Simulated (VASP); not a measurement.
# SrO (Fm-3m) in VASP: single point with r2SCAN

Aim: the single point of SrO with r2SCAN.

Program: VASP 6.6.1. These are calculated values, not measurements. Logs are shortened: lines on timing, memory, paths and dates and some standing lists are left out, and cuts for length are marked.

## 1. The cell of the first run

The structure is cubic, space group Fm-3m (No. 225). Conventional cell: a = 5.161 Å, b = 5.161 Å, c = 5.161 Å, α = 90.00°, β = 90.00°, γ = 90.00°. Within 3.4 Å of Sr (site symmetry m-3m) lie 6 O at 2.58 Å. Within 3.4 Å of O (site symmetry m-3m) lie 6 Sr at 2.58 Å.

## 2. Single point, r2SCAN

POSCAR reads:

```
SrO
1.0
    0.0000000000      2.5806600000      2.5806600000
    2.5806600000      0.0000000000      2.5806600000
    2.5806600000      2.5806600000      0.0000000000
Sr O
1 1
Direct
    0.0000000000      0.0000000000      0.0000000000
    0.5000000000      0.5000000000      0.5000000000
```

INCAR.step1 reads:

```
SYSTEM = SrO
PREC     = Accurate       ! precision mode
ENCUT    = 660            ! plane-wave cutoff, eV
ISMEAR   = 0              ! smearing method
SIGMA    = 0.1            ! smearing width, eV
LREAL    = .FALSE.        ! projectors in reciprocal space
LASPH    = .TRUE.         ! aspherical terms in the spheres
NELM     = 120            ! most SCF steps
NBANDS   = 15             ! bands
GGA      = PE             ! functional
ALGO     = Normal         ! electronic algorithm
EDIFF    = 1E-5           ! SCF threshold, eV
LWAVE    = .TRUE.         ! write WAVECAR
LCHARG   = .FALSE.        ! write CHGCAR
GGA_COMPAT= .FALSE.
```

INCAR.step2 reads:

```
SYSTEM = SrO
PREC     = Accurate       ! precision mode
ENCUT    = 660            ! plane-wave cutoff, eV
EDIFF    = 1E-6           ! SCF threshold, eV
ISMEAR   = 0              ! smearing method
SIGMA    = 0.1            ! smearing width, eV
LREAL    = .FALSE.        ! projectors in reciprocal space
LASPH    = .TRUE.         ! aspherical terms in the spheres
NELM     = 120            ! most SCF steps
ALGO     = Normal         ! electronic algorithm
ISIF     = 2              ! what is computed and relaxed
LWAVE    = .FALSE.        ! write WAVECAR
LCHARG   = .FALSE.        ! write CHGCAR
METAGGA  = R2SCAN         ! meta-GGA
LMIXTAU  = .TRUE.       
NBANDS   = 15             ! bands
ISTART   = 1            
GGA_COMPAT= .FALSE.
```

KPOINTS reads:

```
Automatic mesh
0
G
  6 6 6
  0 0 0
```

Potentials or basis: VASP PAW PBE potentials, release 64 (Sr_sv, O).

The run is started by

```sh
$ cat potpaw_PBE.64/Sr_sv/POTCAR potpaw_PBE.64/O/POTCAR > POTCAR
$ cp INCAR.step1 INCAR
$ mpirun -np 1 vasp_std > vasp.out
$ cp INCAR.step2 INCAR
$ mpirun -np 1 vasp_std > vasp.out
```

OUTCAR:

```text
SYSTEM = SrO
   PREC = Accurate
   ENCUT = 660
   EDIFF = 1E-6
   ISMEAR = 0
   LREAL = .FALSE.
   LASPH = .TRUE.
   NELM = 120
   ISIF = 2
   METAGGA = R2SCAN
   ISTART = 1

 ion  position               nearest neighbor table
   1  0.000  0.000  0.000-   2 2.58   2 2.58   2 2.58   2 2.58   2 2.58   2 2.58
   2  0.500  0.500  0.500-   1 2.58   1 2.58   1 2.58   1 2.58   1 2.58   1 2.58

  LATTYP: Found a face centered cubic cell.
 ALAT       =     5.1613200000

  Lattice vectors:

 A1 = (   0.0000000000,   2.5806600000,   2.5806600000)
 A2 = (   2.5806600000,   0.0000000000,   2.5806600000)
 A3 = (   2.5806600000,   2.5806600000,   0.0000000000)

Analysis of symmetry for initial positions (statically):
=====================================================================
 Subroutine PRICEL returns:
 Original cell was already a primitive cell.

 Routine SETGRP: Setting up the symmetry group for a
 face centered cubic supercell.

 Subroutine GETGRP returns: Found 48 space group operations
 (whereof 48 operations were pure point group operations)
 out of a pool of 48 trial point group operations.

The static configuration has the point symmetry O_h .

Analysis of symmetry for dynamics (positions and initial velocities):
=====================================================================
 Subroutine PRICEL returns:
 Original cell was already a primitive cell.

 Routine SETGRP: Setting up the symmetry group for a
 face centered cubic supercell.

 Subroutine GETGRP returns: Found 48 space group operations
 (whereof 48 operations were pure point group operations)
 out of a pool of 48 trial point group operations.

The dynamic configuration has the point symmetry O_h .

 Subroutine INISYM returns: Found 48 space group operations
 (whereof 48 operations are pure point group operations),
 and found     1 'primitive' translations

----------------------------------------------------------------------------------------

                                     Primitive cell

  volume of cell :      34.3734

  direct lattice vectors                    reciprocal lattice vectors
     0.000000000  2.580660000  2.580660000    -0.193748886  0.193748886  0.193748886
     2.580660000  0.000000000  2.580660000     0.193748886 -0.193748886  0.193748886
     2.580660000  2.580660000  0.000000000     0.193748886  0.193748886 -0.193748886

  length of vectors
     3.649604372  3.649604372  3.649604372     0.335582914  0.335582914  0.335582914

  position of ions in fractional coordinates (direct lattice)
     0.000000000  0.000000000  0.000000000
     0.500000000  0.500000000  0.500000000

  ion indices of the primitive-cell ions
   primitive index   ion index
                 1           1
                 2           2

----------------------------------------------------------------------------------------

 KPOINTS: Automatic mesh

Automatic generation of k-mesh.
 Grid dimensions read from file:
 generate k-points for:    6    6    6

 Generating k-lattice:

  Cartesian coordinates                     Fractional coordinates (reciprocal lattice)
    -0.032291481  0.032291481  0.032291481     0.166666667  0.000000000  0.000000000
     0.032291481 -0.032291481  0.032291481     0.000000000  0.166666667  0.000000000
     0.032291481  0.032291481 -0.032291481     0.000000000  0.000000000  0.166666667

  Length of vectors
     0.055930486  0.055930486  0.055930486

  Shift w.r.t. Gamma in fractional coordinates (k-lattice)
     0.000000000  0.000000000  0.000000000

 Subroutine IBZKPT returns following result:
 ===========================================

 Found     16 irreducible k-points:

 Following reciprocal coordinates:
            Coordinates               Weight
  0.000000  0.000000  0.000000      1.000000
  0.166667  0.000000  0.000000      8.000000
  0.333333  0.000000  0.000000      8.000000
  0.500000  0.000000  0.000000      4.000000
  0.166667  0.166667  0.000000      6.000000
  0.333333  0.166667  0.000000     24.000000
[... 8 lines left out ...]
 -0.333333  0.333333  0.166667     24.000000
 -0.333333  0.500000  0.166667     12.000000
   k-points           NKPTS =     16   k-points in BZ     NKDIM =     16   number of bands    NBANDS=     15
   number of dos      NEDOS =    301   number of ions     NIONS =      2
   total plane-waves  NPLWV =  32768
   dimension x,y,z NGX =    32 NGY =   32 NGZ =   32
   dimension x,y,z NGXF=    64 NGYF=   64 NGZF=   64
   ions per type =               1   1
   NGX,Y,Z   is equivalent  to a cutoff of  14.58, 14.58, 14.58 a.u.
   NGXF,Y,Z  is equivalent  to a cutoff of  29.15, 29.15, 29.15 a.u.
 SYSTEM =  SrO
   PREC   = accura    normal or accurate (medium, high low for compatibility)
   ISTART =      1    job   : 0-new  1-cont  2-samecut
   ICHARG =      0    charge: 1-file 2-atom 10-const
   ISPIN  =      1    spin polarized calculation?
   LNONCOLLINEAR =      F non collinear calculations
   LSORBIT =      F    spin-orbit coupling
   LASPH  =      T    aspherical Exc in radial PAW
   ENCUT  =  660.0 eV  48.51 Ry    6.96 a.u.   7.64  7.64  7.64*2*pi/ulx,y,z
   NELM   =    120;   NELMIN=  2; NELMDL=  0     # of ELM steps
   EDIFF  = 0.1E-05   stopping-criterion for ELM
   LREAL  =      F    real-space projection
   EDIFFG = 0.1E-04   stopping-criterion for IOM
   NSW    =      0    number of steps for IOM
   IBRION =     -1    ionic relax: 0-MD 1-quasi-New 2-CG
   NFREE  =      0    steps in history (QN), initial steepest desc. (CG)
   ISIF   =      2    stress and relaxation
   ISYM   =      2    0-nonsym 1-usesym 2-fastsym
   POTIM  = 0.5000    time-step for ionic-motion
   TEBEG  =    0.0;   TEEND  =   0.0 temperature during run
   PSTRESS=    0.0 pullay stress
   NELECT =      16.0000    total number of electrons
   NUPDOWN=      -1.0000    fix difference up-down
   EMIN   =  10.00;   EMAX   =-10.00  energy-range for DOS
   EFERMI =   0.00;   METHOD = LEGACY
   ISMEAR =     0;   SIGMA  =   0.10  broadening in eV -4-tet -1-fermi 0-gaus
   EFERMI_NEDOS =   21; number of points for ismear=-14 and -15
   IALGO  =     38    algorithm
   IMIX   =      4    mixing-type and parameters
     AMIX     =   0.40;   BMIX     =  1.00
     AMIX_MAG =   1.60;   BMIX_MAG =  1.00
  volume/ion in A,a.u.               =      17.19       115.98
  Fermi-wavevector in a.u.,A,eV,Ry     =   1.268744  2.397579 21.901456  1.609712
  Thomas-Fermi vector in A             =   2.401823
   LORBIT       =      0    0 simple, 1 ext, 2 COOP (PROOUT), +10 PAW based schemes
   METAGGA = R2SCAN    functional components
   LHFCALC =     F    Hartree Fock is set to
   AEXX    =    0.0000 exact exchange contribution
   IVDW    =     0    specifies the selected vdW correction
   LEPSILON=     F    determine dielectric tensor
   LRPA    =     F    only Hartree local field effects (RPA)
 non-spin polarized calculation
 Gauss-broadening in eV      SIGMA  =   0.10
  energy-cutoff  :      660.00
  volume of cell :       34.37
 maximum number of plane-waves:      1363
 NGX is ok and might be reduce to    32

 number of electron      15.9999999 magnetization

 Free energy of the ion-electron system (eV)
  ---------------------------------------------------
  ext. energy  EPLUGINS =         0.00000000
  ---------------------------------------------------
  free energy    TOTEN  =       -27.05997215 eV

  energy without entropy =      -27.05997215  energy(sigma->0) =      -27.05997215

 E-fermi :   1.7402     XC(G=0): -10.5272

 val. band max:        1.2874486643   @ k =   0.0000   0.0000   0.0000
 cond. band min:       5.0384251729   @ k =   0.5000   0.5000   0.0000
 fundamental gap:      3.7509765086
 Fermi energy:         1.7402425771

 k-point     1 :       0.0000    0.0000    0.0000
  band No.  band energies     occupation
      1     -32.2234      2.00000
      2     -14.7253      2.00000
      3     -13.2581      2.00000
      4     -13.2581      2.00000
      5     -13.2581      2.00000
      6       1.2874      2.00000
      7       1.2874      2.00000
      8       1.2874      2.00000
      9       5.8652      0.00000
     10       8.0415      0.00000
     11       8.0415      0.00000
     12       8.0415      0.00000
     13      10.3371      0.00000
     14      10.3371      0.00000
     15      14.5327      0.00000

 k-point     2 :       0.1667    0.0000    0.0000
  band No.  band energies     occupation
      1     -32.1906      2.00000
      2     -15.1804      2.00000
      3     -13.2771      2.00000
      4     -13.2771      2.00000
      5     -12.8839      2.00000
      6       0.6078      2.00000
      7       0.9713      2.00000
      8       0.9713      2.00000
      9       6.9940      0.00000
     10       7.8247      0.00000
     11       8.5797      0.00000
     12       8.5797      0.00000
     13      11.0327      0.00000
     14      11.0327      0.00000
     15      16.2075      0.00000

 k-point     3 :       0.3333    0.0000    0.0000
  band No.  band energies     occupation
      1     -32.1242      2.00000
      2     -15.8078      2.00000
      3     -13.3145      2.00000
      4     -13.3145      2.00000
      5     -12.4190      2.00000
      6      -0.3932      2.00000
      7       0.4233      2.00000
      8       0.4233      2.00000
      9       7.9866      0.00000
     10       9.1390      0.00000
     11       9.8845      0.00000
     12       9.8845      0.00000
     13      12.6007      0.00000
     14      12.6007      0.00000
     15      17.8147      0.00000

 k-point     4 :       0.5000    0.0000    0.0000
  band No.  band energies     occupation
      1     -32.0905      2.00000
      2     -16.0631      2.00000
      3     -13.3328      2.00000
      4     -13.3328      2.00000
      5     -12.2452      2.00000
      6      -0.8074      2.00000
      7       0.1805      2.00000
      8       0.1805      2.00000
      9       8.3515      0.00000
     10      10.2764      0.00000
     11      10.7065      0.00000
     12      10.7065      0.00000
     13      13.8596      0.00000
     14      13.8596      0.00000
     15      16.9211      0.00000
[... 163 lines left out ...]
 k-point    14 :       0.5000    0.3333    0.1667
  band No.  band energies     occupation
      1     -32.0826      2.00000
      2     -15.5649      2.00000
      3     -13.6521      2.00000
      4     -13.4968      2.00000
      5     -12.7403      2.00000
      6      -0.0163      2.00000
      7       0.4765      2.00000
      8       0.9336      2.00000
      9       6.8363      0.00000
     10       9.0869      0.00000
     11      10.7055      0.00000
     12      11.2784      0.00000
     13      12.7685      0.00000
     14      14.0270      0.00000
     15      16.5301      0.00000

 k-point    15 :      -0.3333    0.3333    0.1667
  band No.  band energies     occupation
      1     -32.0609      2.00000
      2     -15.5545      2.00000
      3     -13.7599      2.00000
      4     -13.6337      2.00000
      5     -12.7076      2.00000
      6      -0.0011      2.00000
      7       0.6233      2.00000
      8       0.6829      2.00000
      9       8.0021      0.00000
     10       8.1331      0.00000
     11      10.8926      0.00000
     12      11.9529      0.00000
     13      13.4050      0.00000
     14      15.1965      0.00000
     15      15.6668      0.00000

 k-point    16 :      -0.3333    0.5000    0.1667
  band No.  band energies     occupation
      1     -32.0514      2.00000
      2     -15.1800      2.00000
      3     -14.0306      2.00000
      4     -13.7512      2.00000
      5     -12.9633      2.00000
      6       0.4264      2.00000
      7       0.8195      2.00000
      8       0.9539      2.00000
      9       6.4211      0.00000
     10       9.4016      0.00000
     11      10.3690      0.00000
     12      12.9204      0.00000
     13      12.9637      0.00000
     14      15.2135      0.00000
     15      15.4321      0.00000

------------------------ aborting loop because EDIFF is reached ----------------------------------------

  FORCE on cell =-STRESS in cart. coord.  units (eV):
  Direction    XX          YY          ZZ          XY          YZ          ZX
  --------------------------------------------------------------------------------------
  -------------------------------------------------------------------------------------
  Total        0.0700356      0.0700356      0.0700356      0.0000000     -0.0000000     -0.0000000
  in kB        3.2644272      3.2644272      3.2644272      0.0000000     -0.0000000     -0.0000000
  external PRESSURE =       3.2644272 kB  Pullay stress =       0.0000000 kB

 VOLUME and BASIS-vectors are now :
 -----------------------------------------------------------------------------
  energy-cutoff  :      660.00
  volume of cell :       34.37
      direct lattice vectors                 reciprocal lattice vectors
     0.000000000  2.580660000  2.580660000    -0.193748886  0.193748886  0.193748886
     2.580660000  0.000000000  2.580660000     0.193748886 -0.193748886  0.193748886
     2.580660000  2.580660000  0.000000000     0.193748886  0.193748886 -0.193748886

 POSITION                                       TOTAL-FORCE (eV/Angst)
 -----------------------------------------------------------------------------------
      0.00000      0.00000      0.00000        -0.000000     -0.000000     -0.000000
      2.58066      2.58066      2.58066         0.000000      0.000000      0.000000
 -----------------------------------------------------------------------------------
    total drift:                                0.000000     -0.000000      0.000000

  FREE ENERGIE OF THE ION-ELECTRON SYSTEM (eV)
  ---------------------------------------------------
  free  energy   TOTEN  =       -27.0599721459 eV

  energy  without entropy=      -27.0599721459  energy(sigma->0) =      -27.05997215
```

Wall time 90 s (1 thread of Intel Xeon 8481C, shared host); peak memory 0.19 GiB.

Results:

```yaml
Free_energy: -27.0600 eV
Pressure: 0.3 GPa
Band_gap_on_the_k_mesh: 3.75 eV (least direct gap 3.84 eV)
```

Caveat: the PAW data sets were made with another functional, which shifts forces and pressure a little.
